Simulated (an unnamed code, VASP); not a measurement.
## One calculation of CsH2, two programs

```
Cs H
1.0
     5.32297    0.09376    0.15901
     0.09707    5.00702   -0.02879
     0.32974   -0.07146    8.78609
Cs H
2 4
Cartesian
  0.1690 2.4581 6.4842
  2.8689 0.0209 2.3681
  0.7813 0.0327 -0.1569
  1.9298 2.5178 0.2215
  1.2573 2.5323 0.6142
  1.7834 -0.0536 8.2364
```

Change from the starting cell: Cu2Sb type (P4/nmm, No. 129); cell x1, atoms moved at random (sigma 0.15 Å) and cell strained at random (1.5 %), then relaxed without symmetry.

Alike in both runs: functional PBE; k mesh 6 × 6 × 4; occupations gaussian, width 0.1 eV; no spin polarisation.

The unnamed code relaxed the structure, and its values are those at the end. VASP's run is a single point on that final structure, the one shown.

|  | VASP | unnamed code |
| --- | --- | --- |
| version | VASP 6.6.1 | unnamed code |
| potentials or method | VASP PAW PBE potentials, release 64 (Cs_sv, H) | scalar-relativistic, plane waves, PAW |
| plane-wave cutoff (eV) | 520 | 420 |
| valence electrons in the cell | 22 | 22 |

The unnamed code gave:

| Property | Result |
| --- | --- |
| gap on the k mesh at the Fermi level (eV) | none |
| pressure (GPa) | 0.0 |
| rms of the force components (eV/Å) | 0.005 |

Problem. What did VASP give for the same quantities?

Solution. gap on the k mesh at the Fermi level (eV): none; pressure (GPa): 0.0; rms of the force components (eV/Å): 0.004.

A gap of «none» marks a metal or a gap that the smearing closes. With one functional, cell and mesh, what is left measures potentials, basis and numerics.

Spin-orbit coupling is off throughout.

Cost of the runs:

- unnamed code: 8.1 min of wall time on 1 thread of an Arm Neoverse V1, started by `dft run input.yaml --threads 1 --pin off --max-ram 2560MiB --backend cpu --events-out ev --progress --plain --runs-dir out`.

Each run was timed once on a host shared with other jobs, which can slow it. The unnamed code's time covers its whole relaxation, of 21 steps. The unnamed code was a development build. These times show the scale of the cost.
